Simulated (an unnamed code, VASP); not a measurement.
## InGaAs2: VASP beside the unnamed code

The input POSCAR:

```
InGaAs2
1.0
    3.8712009827      0.0000000000      0.0000000000
    0.0000000000      3.8712009827      0.0000000000
    0.0000000000      0.0000000000      7.1017435795
In Ga As
1 1 2
Direct
    0.0000000000      0.0000000000      0.5000000000
    0.5000000000      0.5000000000      0.0000000000
    0.5000000000      0.0000000000      0.7684750000
    0.0000000000      0.5000000000      0.2315250000
```

Contents of INCAR.step1:

```
SYSTEM = InGaAs2
  ALGO = Normal
  EDIFF = 1E-4
  ENCUT = 520
  GGA = PE
  ISMEAR = 0
  LASPH = .True.
  LCHARG = .False.
  LREAL = .False.
  LWAVE = .True.
  NBANDS = 26
  NELM = 100
  PREC = Accurate
  SIGMA = 0.03
```

INCAR.step2

```
SYSTEM = InGaAs2
  ALGO = Normal
  EDIFF = 1E-6
  ENCUT = 520
  ISIF = 2
  ISMEAR = 0
  ISTART = 1
  LASPH = .True.
  LCHARG = .True.
  LELF = .True.
  LMIXTAU = .True.
  LREAL = .False.
  LVHAR = .True.
  LWAVE = .False.
  METAGGA = R2SCAN
  NBANDS = 26
  NELM = 100
  PREC = Accurate
  SIGMA = 0.03
```

KPOINTS

```
k-points
0
Gamma
  10 10 6
  0 0 0
```

Input for the unnamed code:

```yaml
crystal:
  lattice:
    - [3.8712009827, 0.0, 0.0]
    - [0.0, 3.8712009827, 0.0]
    - [0.0, 0.0, 7.1017435795]
  atoms:
    - { symbol: In, position: [0.0, 0.0, 0.5] }
    - { symbol: Ga, position: [0.5, 0.5, 0.0] }
    - { symbol: As, position: [0.5, 0.0, 0.768475] }
    - { symbol: As, position: [0.0, 0.5, 0.231525] }
basis:
  ecutwfc: 500
kpoints:
  mp_grid: { grid: [10, 10, 6] }
hamiltonian:
  xc: r2scan
scf:
  occupations: { method: gaussian, width: 0.03 }
output:
  forces: true
  stress: true
  eigenvalues: true
```

Alike in both runs: task single point; functional r2SCAN; k mesh 10 × 10 × 6; occupations gaussian, width 0.03 eV; no spin polarisation.

```csv
,VASP,unnamed code
version,VASP 6.6.1,unnamed code
potentials or method,"VASP PAW PBE potentials, release 64 (In_d, Ga_d, As)","scalar-relativistic, plane waves, PAW"
plane-wave cutoff (eV),520,500
valence electrons in the cell,36,56
```

|  | VASP | unnamed code | unnamed code less VASP |
| --- | --- | --- | --- |
| gap on the k mesh at the Fermi level (eV) | none | none | - |
| pressure (GPa) | -2.7 | -2.8 | -0.04 |
| traceless stress, the component that is largest in VASP (GPa) | -11.12 | -11.13 | -0.002 |
| rms of the force components (eV/Å) | 0.047 | 0.048 | +0.0010 |

VASP's potentials were made for PBE, not for r2SCAN. Atom by atom the forces differ by 0.001 eV/Å (rms over components). A gap of «none» marks a metal or a gap that the smearing closes. With one functional, cell and mesh, what is left measures potentials, basis and numerics. VASP's potentials hold 36 valence electrons a cell and the unnamed code's 56, so a difference there can come from the potentials and not from the codes.

How long it took:

- unnamed code: 18 s of wall time on 1 thread of an AMD EPYC 9R45 (Zen 5), started by `dft run input.yaml --threads 1 --pin off --max-ram 2560MiB --backend cpu --events-out ev --progress --plain --runs-dir out`.

Each time is that of a single run on a shared host, so it is rough. A time includes anything else that the run computed. The unnamed code was a development build. These times show the scale of the cost.
